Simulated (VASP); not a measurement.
The system is BeTeS4.

```
Be Te S
1.0
     5.66693    0.00000    0.00000
     0.00000    5.66693    0.00000
     0.00000    0.00000    4.53739
Be Te S
1 1 4
Direct
  0.00000 0.00000 0.00000
  0.50000 0.50000 0.00000
  0.00000 0.50000 0.71573
  0.50000 0.00000 0.71573
  0.00000 0.50000 0.28427
  0.50000 0.00000 0.28427
```

The cell was generated, and may not be a known phase.

```yaml
Program: VASP 6.6.1
Task: relaxation of cell and atoms
Functional: PBE
Potentials_or_basis: VASP PAW PBE potentials, release 64 (Be, Te, S)
Cutoff: 600 eV
k_mesh: 2 × 2 × 3
Occupations: gaussian, width 0.15 eV
Spin: no spin polarisation
```

At the start: pressure -1.4 GPa; volume 24.29 Å³/atom.

Task: Where does the relaxation end?

Result: Over 23 steps the energy falls by 177.3 meV/atom and the volume is 23.85 Å³/atom (-1.8 %); space group P4/mmm (No. 123, to 0.1 Å) before and after.

The path:
```tsv
step	energy change (eV)	largest force (eV/Å)	pressure (GPa)	volume (Å³)
1	0.0000	1.6076	-1.44	145.71
2	-0.4630	0.1774	-5.29	140.80
3	-0.4657	0.1329	-5.18	141.36
4	-0.7112	0.1455	0.23	124.81
5	-0.7149	0.1258	-0.46	126.36
6	-0.7574	0.3227	0.48	125.11
7	-0.7574	0.3205	0.46	125.12
8	-0.7763	0.2941	0.05	125.82
9	-0.8026	0.2944	-0.45	127.57
10	-0.8186	0.2964	-0.44	127.65
11	-0.8652	0.2647	-0.16	127.87
12	-0.9090	0.3136	1.53	128.31
13	-0.9106	0.0762	0.95	128.20
14	-0.9519	0.0032	0.67	129.33
15	-1.0114	0.2546	0.44	132.22
16	-1.0176	0.3316	0.53	133.31
17	-1.0440	0.0102	0.84	136.05
18	-1.0471	0.1770	1.03	137.22
19	-1.0596	0.0933	0.05	142.07
20	-1.0599	0.0750	-0.17	143.36
21	-1.0621	0.1515	-0.35	143.80
22	-1.0623	0.0965	-0.31	143.69
23	-1.0638	0.0309	0.11	143.10
```

Final structure:
```yaml
crystal:
  lattice:
    - [5.27551, 0.00000, 0.00000]
    - [0.00000, 5.27551, 0.00000]
    - [0.00000, 0.00000, 5.14188]
  atoms:
    - { symbol: Be, position: [0.00000, 0.00000, 0.00000] }
    - { symbol: Te, position: [0.50000, 0.50000, 0.00000] }
    - { symbol: S, position: [0.00000, 0.50000, 0.80080] }
    - { symbol: S, position: [0.50000, 0.00000, 0.80080] }
    - { symbol: S, position: [0.00000, 0.50000, 0.19920] }
    - { symbol: S, position: [0.50000, 0.00000, 0.19920] }
```

Caveat: the k points lie up to 0.60 Å⁻¹ apart in the final cell; this functional lacks dispersion, which binds layers or chains, so the pressure and a relaxed spacing across them are unreliable.

Timing: the PBE cell relaxation behind this (6 atoms in its input) took 8.1 min of wall time on one MPI rank of Intel Xeon (Emerald Rapids). Launch command: `mpirun -np 1 vasp_std > vasp.out`. The host was shared with other jobs, which can slow a run.
